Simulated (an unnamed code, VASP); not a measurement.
## Two plane-wave programs on Be2Au

```
CELL_PARAMETERS angstrom
3.22923 0.00000 0.00000
-1.61461 2.79659 0.00000
0.00000 0.00000 3.48671
ATOMIC_POSITIONS crystal
Be 0.33333 0.66667 0.50000
Be 0.66667 0.33333 0.50000
Au 0.00000 0.00000 0.00000
```

Alike in both runs: task relaxation of cell and atoms; functional PBE; k mesh 6 × 6 × 6; occupations gaussian, width 0.1 eV; no spin polarisation.

```csv
,VASP,unnamed code
version,VASP 6.6.1,unnamed code
potentials or method,"VASP PAW PBE potentials, release 64 (Be, Au)","scalar-relativistic, plane waves, PAW"
plane-wave cutoff (eV),600,420
valence electrons in the cell,15,23
```

```csv
,VASP,unnamed code,unnamed code less VASP
"gap on the k mesh at the Fermi level, each at its own relaxed structure (eV)",none,none,-
relaxed volume (Å³/atom),11.61,11.56,-0.052
relaxed length of the cell vector where the two differ most in proportion (Å),2.647,2.692,+0.0449
```

A gap of «none» marks a metal or a gap that the smearing closes. VASP's potentials hold 15 valence electrons a cell and the unnamed code's 23, so a difference there can come from the potentials and not from the codes.

The k mesh is coarse, so the values compare programs but aren't converged. Spin-orbit coupling is off throughout.

Cost of the runs:

- unnamed code: 13 s of wall time on 1 thread of an Intel Xeon Platinum 8488C (Sapphire Rapids), started by `dft run input.yaml --threads 1 --pin off --max-ram 2560MiB --backend cpu --events-out ev --progress --plain --runs-dir out`.

Each run was timed once on a host shared with other jobs, which can slow it. The unnamed code's time covers its whole relaxation, of 12 steps. The unnamed code was a development build.
